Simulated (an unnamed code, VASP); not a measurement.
# CeO2: VASP beside the unnamed code

File POSCAR:

```
CeO2
1.0
    0.0000000000      2.6819397870      2.6819397870
    2.6819397870      0.0000000000      2.6819397870
    2.6819397870      2.6819397870      0.0000000000
Ce O
1 2
Direct
    0.0000000000      0.0000000000      0.0000000000
    0.2500000000      0.2500000000      0.2500000000
    0.7500000000      0.7500000000      0.7500000000
```

The input INCAR.step1:

```
ALGO     = Normal         # electronic algorithm
EDIFF    = 1E-4           # SCF threshold, eV
ENCUT    = 520            # plane-wave cutoff, eV
GGA      = PE             # functional
ISMEAR   = 0              # smearing method
LASPH    = True           # aspherical terms in the spheres
LCHARG   = False          # write CHGCAR
LREAL    = False          # projectors in reciprocal space
LWAVE    = True           # write WAVECAR
NBANDS   = 19             # bands
NELM     = 60             # most SCF steps
PREC     = Accurate       # precision mode
SIGMA    = 0.05           # smearing width, eV
```

File INCAR.step2:

```
ALGO     = Normal         # electronic algorithm
EDIFF    = 1E-7           # SCF threshold, eV
ENCUT    = 520            # plane-wave cutoff, eV
ISIF     = 2              # what is computed and relaxed
ISMEAR   = 0              # smearing method
ISTART   = 1            
LASPH    = True           # aspherical terms in the spheres
LCHARG   = True           # write CHGCAR
LELF     = True           # ELF
LMIXTAU  = True         
LREAL    = False          # projectors in reciprocal space
LVHAR    = True         
LWAVE    = False          # write WAVECAR
METAGGA  = R2SCAN         # meta-GGA
NBANDS   = 19             # bands
NELM     = 60             # most SCF steps
PREC     = Accurate       # precision mode
SIGMA    = 0.05           # smearing width, eV
```

KPOINTS

```
k-points
0
Gamma
  8 8 8
```

Input for the unnamed code:

```yaml
crystal:
  lattice:
    - [0.0, 2.6819398187, 2.6819398187]
    - [2.6819398187, 0.0, 2.6819398187]
    - [2.6819398187, 2.6819398187, 0.0]
  atoms:
    - { symbol: Ce, position: [0.0, 0.0, 0.0] }
    - { symbol: O, position: [0.25, 0.25, 0.25] }
    - { symbol: O, position: [0.75, 0.75, 0.75] }
basis:
  ecutwfc: 500
  ecutrho_ratio: 4
kpoints:
  mp_grid: { grid: [8, 8, 8] }
hamiltonian:
  xc: r2scan
scf:
  occupations: { method: gaussian, width: 0.05 }
output:
  forces: true
  stress: true
  eigenvalues: true
```

Alike in both runs: task single point; functional r2SCAN; k mesh 8 × 8 × 8; occupations gaussian, width 0.05 eV; no spin polarisation.

|  | VASP | unnamed code |
| --- | --- | --- |
| version | VASP 6.6.1 | unnamed code |
| potentials or method | VASP PAW PBE potentials, release 64 (Ce, O) | scalar-relativistic, plane waves, PAW |
| plane-wave cutoff (eV) | 520 | 500 |
| valence electrons in the cell | 24 | 24 |

The unnamed code gave:

* gap on the k mesh at the Fermi level (eV): 2.34
* least direct gap on the mesh (eV): 2.48
* pressure (GPa): 8.6

What did VASP give for the same quantities?

gap on the k mesh at the Fermi level (eV): 2.30; least direct gap on the mesh (eV): 2.44; pressure (GPa): 8.3.

VASP's potentials were made for PBE, not for r2SCAN. The functional is the same, so the differences come from potentials, cutoffs and numerics.

Neither program's run includes spin-orbit coupling.

How long it took:

|  | VASP | unnamed code |
| --- | --- | --- |
| wall time | not given | 3.2 s |
| run on | 1 core | 4 threads |
| processor | AMD EPYC 9R45 (Zen 5) | Arm Neoverse V2 |
| launch command | `mpirun -np 1 vasp_std > vasp.out` | `dft run input.yaml --threads 4 --pin off --max-ram 7168MiB --backend cpu --events-out ev --progress --plain --runs-dir out` |

Each time is that of a single run on a host shared with other jobs, which can slow it. A run may also have computed things that aren't shown. The unnamed code was a development build. These times show the scale of the cost.
